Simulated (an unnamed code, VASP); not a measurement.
One calculation of GaN, two programs

```
Ga N
1.0
     0.00000    2.25350    2.25350
     2.25350    0.00000    2.25350
     2.25350    2.25350    0.00000
Ga N
1 1
Cartesian
  -0.2121 -0.2121 0.0000
  3.3803 3.3803 3.3803
```

Alike in both runs: task single point; functional PBEsol; k mesh 10 × 10 × 10; occupations gaussian, width 0.05 eV; no spin polarisation.

```csv
,VASP,unnamed code
version,VASP 6.6.1,unnamed code
potentials or method,"VASP PAW PBE potentials, release 64 (Ga_d, N), cutoff 520 eV","scalar-relativistic, plane waves, PAW"
valence electrons in the cell,18,18
```

|  | VASP | unnamed code | unnamed code less VASP |
| --- | --- | --- | --- |
| gap on the k mesh at the Fermi level (eV) | 1.38 | 1.37 | -0.011 |
| least direct gap on the mesh (eV) | 1.38 | 1.37 | -0.011 |
| pressure (GPa) | 8.0 | 8.4 | +0.43 |
| traceless stress, the component that is largest in VASP (GPa) | 14.58 | 15.04 | +0.451 |
| rms of the force components (eV/Å) | 2.794 | 2.846 | +0.0520 |

VASP's potentials were made for PBE, not for PBEsol. Atom by atom the forces differ by 0.052 eV/Å (rms over components).
